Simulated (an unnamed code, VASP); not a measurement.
# Cd2SnO3: VASP beside the unnamed code

```xyz
6
Lattice="3.2997 0.0000 0.0000 0.0000 3.2997 0.0000 0.0000 0.0000 8.3461" Properties=species:S:1:pos:R:3 pbc="T T T"
Cd    0.0000    0.0000   -0.7834
Cd    1.6499    1.6499    4.7680
Sn    1.6499    1.6499    1.8600
O     0.0000    0.0000    5.3495
O     0.0000    0.0000    1.5538
O     1.6499    1.6499    8.1174
```

Change from the starting cell: species swapped into the Dy2CuAg3 type (P4mm, No. 99).

Alike in both runs: functional PBE; k mesh 6 × 6 × 2; occupations gaussian, width 0.1 eV; no spin polarisation.

The unnamed code relaxed the structure, and its values are those at the end. VASP's run is a single point on that final structure, the one shown.

```csv
,VASP,unnamed code
version,VASP 6.6.1,unnamed code
potentials or method,"VASP PAW PBE potentials, release 64 (Cd, Sn_d, O)","scalar-relativistic, plane waves, PAW"
plane-wave cutoff (eV),520,420
valence electrons in the cell,56,72
```

```csv
,VASP,unnamed code,unnamed code less VASP
gap on the k mesh at the Fermi level (eV),none,none,-
pressure (GPa),0.4,-0.3,-0.70
rms of the force components (eV/Å),0.027,0.011,-0.0159
```

A gap of «none» marks a metal or a gap that the smearing closes. VASP's potentials hold 56 valence electrons a cell and the unnamed code's 72, so a difference there can come from the potentials and not from the codes.

The k mesh is coarse, so the values compare programs but aren't converged.

Cost of the runs:

- unnamed code: 145 s of wall time on 1 thread of an Intel Xeon at 2.7 GHz, started by `dft run input.yaml --threads 1 --pin off --max-ram 2560MiB --backend cpu --events-out ev --progress --plain --runs-dir out`.

Each run was timed once on a host shared with other jobs, which can slow it. The unnamed code's time covers its whole relaxation, of 15 steps. The unnamed code was a development build.
